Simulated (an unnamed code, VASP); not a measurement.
# Two plane-wave programs on C3O

Contents of INCAR:

```
ALGO     = Normal         # electronic algorithm
EDIFF    = 1E-7           # SCF threshold, eV
EDIFFG   = -0.04          # ionic threshold
ENCUT    = 600            # plane-wave cutoff, eV
GGA      = PE             # functional
IBRION   = 2              # ionic algorithm
ISIF     = 3              # what is computed and relaxed
ISMEAR   = 0              # smearing method
ISPIN    = 2              # spin polarisation
IVDW     = 12             # dispersion correction
LASPH    = T              # aspherical terms in the spheres
LCHARG   = F              # write CHGCAR
LORBIT   = 11             # projections on sites
LREAL    = F              # projectors in reciprocal space
LWAVE    = F              # write WAVECAR
MAGMOM   = 1 1 1 1        # initial moments
NELM     = 150            # most SCF steps
NSW      = 90             # ionic steps
PREC     = Accurate       # precision mode
SIGMA    = 0.1            # smearing width, eV
```

KPOINTS

```
k-points
0
Gamma
  6 6 6
```

The input POSCAR:

```
C3O
1.0
    0.0000000000      3.0995488200      3.0995488200
    3.0995488200      0.0000000000      3.0995488200
    3.0995488200      3.0995488200      0.0000000000
C O
3 1
Direct
    0.7500000000      0.7500000000      0.7500000000
    0.5000000000      0.5000000000      0.5000000000
    0.2500000000      0.2500000000      0.2500000000
    0.0000000000      0.0000000000      0.0000000000
```

Input for the unnamed code:

```yaml
crystal:
  lattice:
    - [0.0, 3.09954882, 3.09954882]
    - [3.09954882, 0.0, 3.09954882]
    - [3.09954882, 3.09954882, 0.0]
  atoms:
    - { symbol: C, position: [0.75, 0.75, 0.75], spin: 1.0 }
    - { symbol: C, position: [0.5, 0.5, 0.5], spin: 1.0 }
    - { symbol: C, position: [0.25, 0.25, 0.25], spin: 1.0 }
    - { symbol: O, position: [0.0, 0.0, 0.0], spin: 1.0 }
basis:
  ecutwfc: 420
kpoints:
  mp_grid: { grid: [6, 6, 6] }
hamiltonian:
  xc: pbe
  dispersion: d3bj
scf:
  occupations: { method: gaussian, width: 0.1 }
  lower_state_search: "off"
output:
  forces: true
  stress: true
  eigenvalues: true
  populations: true
magnetization:
  spin_polarized: true
relax:
  adjacent_minimum: "off"
  f_tol: 0.04
  max_steps: 70
  cell: { stress_tol: 0.4 }
```

Change from the starting cell: species swapped into the DyMg3 type (Fm-3m, No. 225).

Alike in both runs: task relaxation of cell and atoms; functional PBE; dispersion D3(BJ); k mesh 6 × 6 × 6; occupations gaussian, width 0.1 eV; collinear spin.

```csv
,VASP,unnamed code
version,VASP 6.6.1,unnamed code
potentials or method,"VASP PAW PBE potentials, release 64 (C, O)","scalar-relativistic, plane waves, PAW"
plane-wave cutoff (eV),600,420
valence electrons in the cell,18,18
```

|  | VASP | unnamed code | unnamed code less VASP |
| --- | --- | --- | --- |
| gap on the k mesh at the Fermi level, each at its own relaxed structure (eV) | none | none | - |
| net moment per atom (μB) | 0.00 | 0.00 | 0.000 |
| relaxed volume (Å³/atom) | 6.95 | 6.95 | -0.002 |
| relaxed length of the cell vector where the two differ most in proportion (Å) | 3.401 | 3.401 | -0.0004 |

A gap of «none» marks a metal or a gap that the smearing closes. The unnamed code's warnings: dispersion switch in reach, relaxed geometry near dispersion switch, seeded moment not kept.

Noted on VASP's run: the volume moved by over 15 %.

Time and hardware:

- unnamed code: 29 s of wall time on 1 thread of an Arm Neoverse V2, started by `dft run input.yaml --threads 1 --pin off --max-ram 2560MiB --backend cpu --events-out ev --progress --plain --runs-dir out`.

Each time is that of a single run on a host shared with other jobs, which can slow it. The unnamed code's time covers its whole relaxation, of 14 steps. The unnamed code was a development build.
